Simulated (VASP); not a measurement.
Input of a VASP 6.6.1 run:

File INCAR:

```
SYSTEM = Zn15O16
  PREC = Accurate
  ENCUT = 520
  EDIFF = 1E-6
  ISMEAR = -1
  SIGMA = 0.01
  LREAL = Auto
  LASPH = .TRUE.
  NELM = 120
  ALGO = Normal
  ISIF = 2
  LWAVE = .FALSE.
  LCHARG = .TRUE.
  GGA = PE
  LELF = .TRUE.
  LVHAR = .TRUE.
  NBANDS = 159
  NELECT = 278.0
  GGA_COMPAT = .FALSE.
```

File KPOINTS:

```
regular mesh
0
G
  1 1 1
  0 0 0
```

POSCAR

```
Zn15O16
1.0
    6.5588355000      0.0000000000      0.0000000000
   -3.2794177500      5.6801181700      0.0000000000
    0.0000000000      0.0000000000     10.5863357400
Zn O
15 16
Direct
    0.3234956492      0.1476874204      0.2456226653
    0.1697339409      0.3323867468     -0.0077437559
    0.3209447407      0.1426038994      0.7549189064
    0.4561318581      0.4139142760      0.4961838665
    0.3355970436      0.6510155052      0.2622297335
    0.1563194024      0.8133975142      0.0089910241
    0.3433127506      0.6691864300      0.7457477444
    0.1451743867      0.7911837158      0.4959540420
    0.8393002563      0.1792267290      0.2523127988
    0.6619156296      0.3323872750     -0.0076638416
    0.8436851402      0.1882779492      0.7437441239
    0.8146950965      0.6510037097      0.2622780033
    0.6693562864      0.8394355289      0.0043374782
    0.8250825249      0.6691094950      0.7457073150
    0.7068498132      0.9141987622      0.4957440543
    0.3041121747      0.1085280238      0.4251523011
    0.1739891687      0.3311948702      0.1795414435
    0.3206395887      0.1419621874      0.9467936070
    0.1808886939      0.3334159507      0.7155837663
    0.3689767181      0.6643879383      0.4491395433
    0.1493983762      0.7995173453      0.1971489523
    0.3393136128      0.6714552208      0.9370553933
    0.1565878385      0.8139258483      0.6819036518
    0.8565209650      0.2127774395      0.4273713881
    0.6565759405      0.3311556104      0.1796113449
    0.8337725969      0.1683494905      0.9378021106
    0.6516839562      0.3334106692      0.7153319322
    0.7946483295      0.6642925177      0.4491261298
    0.6668820008      0.8344704913      0.1903312959
    0.8313731950      0.6713957150      0.9370345173
    0.6759177153      0.8525861355      0.6829159945
```

Potentials or basis: VASP PAW PBE potentials, release 64 (Zn, O).

Run with:

```bash
$ cat potpaw_PBE.64/Zn/POTCAR potpaw_PBE.64/O/POTCAR > POTCAR
$ mpirun -np 1 vasp_gam > vasp.out
```

(1) Predict the largest force.

## Answers

(1) 0.150 eV/Å.

Caveat: the k points lie up to 1.11 Å⁻¹ apart, too coarse for converged energies, forces and pressures; the cell carries a net charge on a neutralising background, which shifts energy and pressure.

The PBE single point behind this (31 atoms in its input) took 4.4 min (wall time) on one MPI rank of Intel Xeon 8481C. The host was shared with other jobs, which can slow a run.
